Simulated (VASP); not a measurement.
# HfSeS in VASP: notebook, part 2 of 2

VASP 6.6.1. Earlier steps stand in the parts before.

**3. Single point, PBE+D3(BJ)**

This run uses another cell than the first one.

File INCAR:

```
ALGO = Normal
DIPOL = 0.5 0.5 0.500
EDIFF = 1E-6
ENCUT = 400
GGA = PE
GGA_COMPAT = False
IDIPOL = 3
ISIF = 2
ISMEAR = 0
IVDW = 12
LASPH = True
LCHARG = False
LDIPOL = True
LREAL = False
LWAVE = False
NBANDS = 18
NELM = 120
NELMDL = -8
PREC = Accurate
SIGMA = 0.02
```

File KPOINTS:

```
k-points
0
Gamma
  9 9 1
```

File POSCAR:

```
HfSeS
1.0
    3.6750000000      0.0000000000      0.0000000000
   -1.8375000000      3.1826433589      0.0000000000
    0.0000000000      0.0000000000     32.0000000000
Hf S Se
1 1 1
Direct
    0.0000000000      0.0000000000      0.5025118577
    0.3333333333      0.6666666667      0.5472525676
    0.6666666667      0.3333333333      0.4503150676
```

Potentials or basis: VASP PAW PBE potentials, release 64 (Hf_pv, S, Se).

Run with:

```bash
$ cat potpaw_PBE.64/Hf_pv/POTCAR potpaw_PBE.64/S/POTCAR potpaw_PBE.64/Se/POTCAR > POTCAR
$ mpirun -np 1 vasp_std > vasp.out
```

OUTCAR:

```text
EDIFF = 1E-6
   ENCUT = 400
   GGA = PE
   ISIF = 2
   ISMEAR = 0
   IVDW = 12
   LASPH = True
   LREAL = False
   NELM = 120
   NELMDL = -8
   PREC = Accurate
 IVDW          = 12

 ion  position               nearest neighbor table
   1  0.000  0.000  0.503-   2 2.56   2 2.56   2 2.56   3 2.70   3 2.70   3 2.70
   2  0.333  0.667  0.547-   1 2.56   1 2.56   1 2.56
   3  0.667  0.333  0.450-   1 2.70   1 2.70   1 2.70

  LATTYP: Found a hexagonal cell.
 ALAT       =     3.6750000000
 C/A-ratio  =     8.7074829932

  Lattice vectors:

 A1 = (   3.6750000000,   0.0000000000,   0.0000000000)
 A2 = (  -1.8375000000,   3.1826433589,   0.0000000000)
 A3 = (   0.0000000000,   0.0000000000,  32.0000000000)

Analysis of symmetry for initial positions (statically):
=====================================================================
 Subroutine PRICEL returns:
 Original cell was already a primitive cell.

 Routine SETGRP: Setting up the symmetry group for a
 hexagonal supercell.

 Subroutine GETGRP returns: Found  6 space group operations
 (whereof  6 operations were pure point group operations)
 out of a pool of 24 trial point group operations.

The static configuration has the point symmetry C_3v.

Analysis of symmetry for dynamics (positions and initial velocities):
=====================================================================
 Subroutine PRICEL returns:
 Original cell was already a primitive cell.

 Routine SETGRP: Setting up the symmetry group for a
 hexagonal supercell.

 Subroutine GETGRP returns: Found  6 space group operations
 (whereof  6 operations were pure point group operations)
 out of a pool of 24 trial point group operations.

The dynamic configuration has the point symmetry C_3v.

 Subroutine INISYM returns: Found  6 space group operations
 (whereof  6 operations are pure point group operations),
 and found     1 'primitive' translations

----------------------------------------------------------------------------------------

                                     Primitive cell

  volume of cell :     374.2789

  direct lattice vectors                    reciprocal lattice vectors
     3.675000000  0.000000000  0.000000000     0.272108844  0.157102114  0.000000000
    -1.837500000  3.182643359  0.000000000     0.000000000  0.314204228  0.000000000
     0.000000000  0.000000000 32.000000000     0.000000000  0.000000000  0.031250000

  length of vectors
     3.675000000  3.675000000 32.000000000     0.314204228  0.314204228  0.031250000

  position of ions in fractional coordinates (direct lattice)
     0.000000000  0.000000000  0.502511858
     0.333333333  0.666666667  0.547252568
     0.666666667  0.333333333  0.450315068

  ion indices of the primitive-cell ions
   primitive index   ion index
                 1           1
                 2           2
                 3           3

----------------------------------------------------------------------------------------

 KPOINTS: k-points

Automatic generation of k-mesh.
 Grid dimensions read from file:
 generate k-points for:    9    9    1

[... 26 lines left out ...]
  0.222222  0.111111  0.000000     12.000000
  0.333333  0.111111  0.000000     12.000000
  0.444444  0.111111  0.000000      6.000000
  0.222222  0.222222  0.000000      6.000000
  0.333333  0.222222  0.000000     12.000000
  0.333333  0.333333  0.000000      2.000000
   k-points           NKPTS =     12   k-points in BZ     NKDIM =     12   number of bands    NBANDS=     18
   number of dos      NEDOS =    301   number of ions     NIONS =      3
   total plane-waves  NPLWV = 120960
   dimension x,y,z NGX =    24 NGY =   24 NGZ =  210
   dimension x,y,z NGXF=    48 NGYF=   48 NGZF=  420
   ions per type =               1   1   1
   NGX,Y,Z   is equivalent  to a cutoff of  10.86, 10.86, 10.91 a.u.
   NGXF,Y,Z  is equivalent  to a cutoff of  21.71, 21.71, 21.82 a.u.
 SYSTEM =  unknown system
   PREC   = accura    normal or accurate (medium, high low for compatibility)
   ISTART =      0    job   : 0-new  1-cont  2-samecut
   ICHARG =      2    charge: 1-file 2-atom 10-const
   ISPIN  =      1    spin polarized calculation?
   LNONCOLLINEAR =      F non collinear calculations
   LSORBIT =      F    spin-orbit coupling
   LASPH  =      T    aspherical Exc in radial PAW
   ENCUT  =  400.0 eV  29.40 Ry    5.42 a.u.   5.99  5.99 52.18*2*pi/ulx,y,z
   NELM   =    120;   NELMIN=  2; NELMDL= -8     # of ELM steps
   EDIFF  = 0.1E-05   stopping-criterion for ELM
   LREAL  =      F    real-space projection
   EDIFFG = 0.1E-04   stopping-criterion for IOM
   NSW    =      0    number of steps for IOM
   IBRION =     -1    ionic relax: 0-MD 1-quasi-New 2-CG
   NFREE  =      0    steps in history (QN), initial steepest desc. (CG)
   ISIF   =      2    stress and relaxation
   ISYM   =      2    0-nonsym 1-usesym 2-fastsym
   POTIM  = 0.5000    time-step for ionic-motion
   TEBEG  =    0.0;   TEEND  =   0.0 temperature during run
   PSTRESS=    0.0 pullay stress
   NELECT =      22.0000    total number of electrons
   NUPDOWN=      -1.0000    fix difference up-down
   EMIN   =  10.00;   EMAX   =-10.00  energy-range for DOS
   EFERMI =   0.00;   METHOD = LEGACY
   ISMEAR =     0;   SIGMA  =   0.02  broadening in eV -4-tet -1-fermi 0-gaus
   EFERMI_NEDOS =   21; number of points for ismear=-14 and -15
   IALGO  =     38    algorithm
   IMIX   =      4    mixing-type and parameters
     AMIX     =   0.40;   BMIX     =  1.00
     AMIX_MAG =   1.60;   BMIX_MAG =  1.00
  volume/ion in A,a.u.               =     124.76       841.92
  Fermi-wavevector in a.u.,A,eV,Ry     =   0.636528  1.202863  5.512638  0.405167
  Thomas-Fermi vector in A             =   1.701228
   LORBIT       =      0    0 simple, 1 ext, 2 COOP (PROOUT), +10 PAW based schemes
   GGA     = PE    functional components
   LHFCALC =     F    Hartree Fock is set to
   AEXX    =    0.0000 exact exchange contribution
   IVDW    =    12    specifies the selected vdW correction
   LEPSILON=     F    determine dielectric tensor
   LRPA    =     F    only Hartree local field effects (RPA)
 non-spin polarized calculation
 Gauss-broadening in eV      SIGMA  =   0.02
  energy-cutoff  :      400.00
  volume of cell :      374.28
 maximum number of plane-waves:      6852
 NGX is ok and might be reduce to    24
   NGX = 11   NGY = 11   NGZ =105

 dipolmoment           0.000000      0.000000      0.000069 electrons x Angstroem

 number of electron      22.0000000 magnetization

 dipolmoment           0.000000      0.000000     -0.000227 electrons x Angstroem

 Free energy of the ion-electron system (eV)
  ---------------------------------------------------
  ext. energy  EPLUGINS =         0.00000000
  ---------------------------------------------------
  free energy    TOTEN  =       -21.93118353 eV

  energy without entropy =      -21.93118353  energy(sigma->0) =      -21.93118353

 E-fermi :  -3.8155     XC(G=0):  -2.1659

 val. band max:       -3.9649126483   @ k =   0.0000   0.0000   0.0000
 cond. band min:      -3.3024389810   @ k =   0.4444   0.0000   0.0000
 fundamental gap:      0.6624736673
 Fermi energy:        -3.8155351549

 k-point     1 :       0.0000    0.0000    0.0000
  band No.  band energies     occupation
      1     -35.1648      2.00000
      2     -35.0877      2.00000
      3     -35.0877      2.00000
      4     -17.2032      2.00000
      5     -16.0638      2.00000
      6      -8.4952      2.00000
[... 229 lines left out ...]
      5     -15.7166      2.00000
      6      -8.0531      2.00000
[... 10 lines left out ...]
     17       2.8816      0.00000
     18       4.1440      0.00000

------------------------ aborting loop because EDIFF is reached ----------------------------------------

 vacuum level on the upper side and lower side of the slab       (xc-potential included)        -0.008        -0.005

 Edisp (eV)   -0.71904

 E8    (eV) :    -0.3401

  FORCE on cell =-STRESS in cart. coord.  units (eV):
  Direction    XX          YY          ZZ          XY          YZ          ZX
  --------------------------------------------------------------------------------------
  -------------------------------------------------------------------------------------
  Total      -0.77431    -0.77431    -1.33936    -0.00000     0.00000     0.00000
  in kB      -3.31458    -3.31458    -5.73342    -0.00000     0.00000     0.00000
  external pressure =       -4.12 kB  Pullay stress =        0.00 kB

 VOLUME and BASIS-vectors are now :
 -----------------------------------------------------------------------------
  energy-cutoff  :      400.00
  volume of cell :      374.28
      direct lattice vectors                 reciprocal lattice vectors
     3.675000000  0.000000000  0.000000000     0.272108844  0.157102114  0.000000000
    -1.837500000  3.182643359  0.000000000     0.000000000  0.314204228  0.000000000
     0.000000000  0.000000000 32.000000000     0.000000000  0.000000000  0.031250000

 POSITION                                       TOTAL-FORCE (eV/Angst)
 -----------------------------------------------------------------------------------
      0.00000      0.00000     16.08038         0.000000      0.000000     -0.042719
     -0.00000      2.12176     17.51208        -0.000000      0.000000     -0.400634
      1.83750      1.06088     14.41008         0.000000     -0.000000      0.443353
 -----------------------------------------------------------------------------------
    total drift:                               -0.000000     -0.000000     -0.000174

  FREE ENERGIE OF THE ION-ELECTRON SYSTEM (eV)
  ---------------------------------------------------
  free  energy   TOTEN  =       -22.6502244750 eV

  energy  without entropy=      -22.6502244750  energy(sigma->0) =      -22.65022448

 vacuum level on the upper side and lower side of the slab         1.712         1.716
```

OSZICAR:

```text
N       E                     dE             d eps       ncg     rms          rms(c)
DAV:   1     0.102493291954E+03    0.10249E+03   -0.81388E+03   536   0.693E+02
DAV:   2    -0.962161629869E+01   -0.11211E+03   -0.10839E+03   584   0.147E+02
DAV:   3    -0.233716943371E+02   -0.13750E+02   -0.13703E+02   592   0.518E+01
[... 18 lines left out ...]
DAV:  22    -0.219311626440E+02   -0.21037E-04   -0.20812E-07   468   0.166E-03    0.483E-03
DAV:  23    -0.219311756430E+02   -0.12999E-04   -0.38697E-07   462   0.162E-03    0.150E-03
DAV:  24    -0.219311804024E+02   -0.47594E-05   -0.85071E-08   462   0.989E-04    0.345E-04
DAV:  25    -0.219311827260E+02   -0.23235E-05   -0.44748E-08   444   0.621E-04    0.431E-04
DAV:  26    -0.219311835259E+02   -0.79995E-06   -0.89486E-09   432   0.284E-04
   1 F= -.22650224E+02 E0= -.22650224E+02  d E =-.165293E-27
```

Run time: 88 s. Hardware: 1 thread of Intel Xeon 8481C, shared host; peak memory 0.35 GiB.

Results:

| Item | Value |
| --- | --- |
| Free energy | -22.6502 eV |
| Largest force | 0.443 eV/Å |
| Band gap on the k mesh | 0.66 eV (least direct gap 1.59 eV) |
| Dispersion energy per atom | -0.240 eV |

Forces on the atoms (eV/Å):
```
Hf   0.000  0.000 -0.043
S    0.000  0.000 -0.401
Se   0.000  0.000  0.443
```

Caveat: semilocal functionals underestimate gaps, and a narrow one can read as zero; spin-orbit coupling is left out, which moves the levels of the heavy elements.

**4. Single point, PBE+D3(BJ)**

This run uses another cell than the first one.

File INCAR:

```
PREC = Accurate ; ENCUT = 400
EDIFF = 1E-6 ; ISMEAR = 0
SIGMA = 0.02 ; LREAL = F
LASPH = T ; NELM = 120
ALGO = Normal ; ISIF = 2
LWAVE = F ; LCHARG = T
LDIPOL = T ; IDIPOL = 3
DIPOL = 0.5 0.5 0.500 ; GGA = PE
IVDW = 12 ; LELF = T
LVHAR = T ; LVACPOTAV = T
NBANDS = 18 ; GGA_COMPAT = F
NELMDL = -8
```

File KPOINTS:

```
Automatic mesh
0
Gamma
  9 9 1
```

File POSCAR:

```
HfSeS
1.0
    3.5530000000      0.0000000000      0.0000000000
   -1.7765000000      3.0769882596      0.0000000000
    0.0000000000      0.0000000000     32.0000000000
Hf S Se
1 1 1
Direct
    0.0000000000      0.0000000000      0.5025118577
    0.3333333333      0.6666666667      0.5472525676
    0.6666666667      0.3333333333      0.4503150676
```

Run with:

```bash
$ cat potpaw_PBE.64/Hf_pv/POTCAR potpaw_PBE.64/S/POTCAR potpaw_PBE.64/Se/POTCAR > POTCAR
$ mpirun -np 1 vasp_std > vasp.out
```

It took 96 s on 1 thread of Intel Xeon 8481C, shared host; peak memory 0.34 GiB.

Results (log left out):

| Property | Result |
| --- | --- |
| Free energy | -22.5891 eV |
| Largest force | 0.253 eV/Å |
| Band gap on the k mesh | 0.32 eV (least direct gap 1.49 eV) |
| Dispersion energy per atom | -0.258 eV |

Forces in eV/Å, atoms in the order of the input:
```
Hf   0.000  0.000 -0.110
S    0.000  0.000  0.253
Se   0.000  0.000 -0.143
```

Levels at points of the mesh, in eV from the valence-band top:
```tsv
k point	band 9	band 10	band 11	band 12	band 13	band 14
(0.00, 0.00, 0.00)	-1.77	0.00	0.00	1.49	1.49	1.83
```

Caveat: semilocal functionals underestimate gaps, and a narrow one can read as zero; spin-orbit coupling is left out, which moves the levels of the heavy elements.

**5. Single point, PBE+D3(BJ)**

This run uses another cell than the first one.

File INCAR:

```
SYSTEM = HfSeS
ALGO = Normal ; DIPOL = 0.5 0.5 0.500
EDIFF = 1E-6 ; ENCUT = 400
GGA = PE ; GGA_COMPAT = .False.
IDIPOL = 3 ; ISIF = 2
ISMEAR = 0 ; IVDW = 12
LASPH = .True. ; LCHARG = .False.
LDIPOL = .True. ; LREAL = .False.
LWAVE = .False. ; NBANDS = 18
NELM = 120 ; NELMDL = -8
PREC = Accurate ; SIGMA = 0.02
```

File KPOINTS:

```
k-points
0
Gamma
  9 9 1
  0 0 0
```

File POSCAR:

```
HfSeS
1.0
    3.6140000000      0.0000000000      0.0000000000
   -1.8070000000      3.1298158093      0.0000000000
    0.0000000000      0.0000000000     32.0000000000
Hf S Se
1 1 1
Direct
    0.0000000000      0.0000000000      0.5023532177
    0.3333333333      0.6666666667      0.5451900676
    0.6666666667      0.3333333333      0.4523775676
```

Run with:

```bash
$ cat potpaw_PBE.64/Hf_pv/POTCAR potpaw_PBE.64/S/POTCAR potpaw_PBE.64/Se/POTCAR > POTCAR
$ mpirun -np 1 vasp_std > vasp.out
```

It took 100 s on 1 thread of Intel Xeon 8481C, shared host; peak memory 0.35 GiB.

Results (log left out):

```yaml
Free_energy: -22.6122 eV
Largest_force: 0.716 eV/Å
Band_gap_on_the_k_mesh: 0.70 eV (least direct gap 1.58 eV)
Dispersion_energy_per_atom: -0.252 eV
```

Forces in eV/Å, atoms in the order of the input:
```
Hf   0.000  0.000  0.048
S    0.000  0.000  0.667
Se   0.000  0.000 -0.716
```

Levels at points of the mesh, in eV from the valence-band top:
```tsv
k point	band 9	band 10	band 11	band 12	band 13	band 14
(0.00, 0.00, 0.00)	-1.40	0.00	0.00	1.58	1.58	2.24
```

Caveat: semilocal functionals underestimate gaps, and a narrow one can read as zero; spin-orbit coupling is left out, which moves the levels of the heavy elements.

**6. Single point, PBE+D3(BJ)**

This run uses another cell than the first one.

File INCAR:

```
PREC = Accurate
ENCUT = 400
EDIFF = 1E-6
ISMEAR = 0
SIGMA = 0.02
LREAL = False
LASPH = True
NELM = 120
ALGO = Normal
ISIF = 2
LWAVE = False
LCHARG = False
LDIPOL = True
IDIPOL = 3
DIPOL = 0.5 0.5 0.500
GGA = PE
IVDW = 12
NBANDS = 18
GGA_COMPAT = False
NELMDL = -8
```

File KPOINTS:

```
Automatic mesh
0
Gamma
  9 9 1
```

File POSCAR:

```
HfSeS
1.0
    3.5530000000      0.0000000000      0.0000000000
   -1.7765000000      3.0769882596      0.0000000000
    0.0000000000      0.0000000000     32.0000000000
Hf S Se
1 1 1
Direct
    0.0000000000      0.0000000000      0.5021957795
    0.3333333333      0.6666666667      0.5431431926
    0.6666666667      0.3333333333      0.4544244426
```

Potentials or basis: VASP PAW PBE potentials, release 64 (Hf_pv, S, Se).

Run with:

```bash
$ cat potpaw_PBE.64/Hf_pv/POTCAR potpaw_PBE.64/S/POTCAR potpaw_PBE.64/Se/POTCAR > POTCAR
$ mpirun -np 1 vasp_std > vasp.out
```

Run time: 84 s. Hardware: 1 thread of Intel Xeon 8481C, shared host; peak memory 0.34 GiB.

It converged, with:

```yaml
Free_energy: -22.3009 eV
Largest_force: 2.124 eV/Å
Band_gap_on_the_k_mesh: 0.74 eV (least direct gap 1.53 eV)
Dispersion_energy_per_atom: -0.265 eV
```

Forces in eV/Å, atoms in the order of the input:
```
Hf   0.000  0.000  0.180
S    0.000  0.000  1.944
Se   0.000  0.000 -2.124
```

Levels at points of the mesh, in eV from the valence-band top:
```
           k point  band 8  band 9  band 10  band 11  band 12  band 13  band 14  band 15
(0.00, 0.00, 0.00)   -3.42   -1.44     0.00     0.00     1.53     1.53     2.42     4.78
```

Caveat: semilocal functionals underestimate gaps, and a narrow one can read as zero; spin-orbit coupling is left out, which moves the levels of the heavy elements.

**7. Summary**

```tsv
cell	gap on the mesh (eV)	largest force (eV/Å)
a = 3.859, b = 3.859, c = 32.000 Å, angles 90.0, 90.0, 120.0°, 3 atoms, atomic positions A	1.20	0.58
a = 3.675, b = 3.675, c = 32.000 Å, angles 90.0, 90.0, 120.0°, 3 atoms, atomic positions B	0.66	0.44
a = 3.553, b = 3.553, c = 32.000 Å, angles 90.0, 90.0, 120.0°, 3 atoms, atomic positions B	0.32	0.25
a = 3.614, b = 3.614, c = 32.000 Å, angles 90.0, 90.0, 120.0°, 3 atoms, atomic positions A	0.70	0.72
a = 3.553, b = 3.553, c = 32.000 Å, angles 90.0, 90.0, 120.0°, 3 atoms, atomic positions C	0.74	2.12
```

Alike in all rows: task single point; level PBE+D3(BJ); potentials or basis VASP PAW PBE potentials, release 64 (Hf_pv, S, Se); no spin polarisation; k mesh 9 × 9 × 1; cutoff (eV) 400; smearing gaussian 0.02 eV.

Caveats: spin-orbit coupling is left out, which moves the levels of the heavy elements; semilocal functionals underestimate gaps, and a narrow one can read as zero (at least some runs).

Total energies depend on the potentials used, so only differences within one code and one set of settings carry meaning.
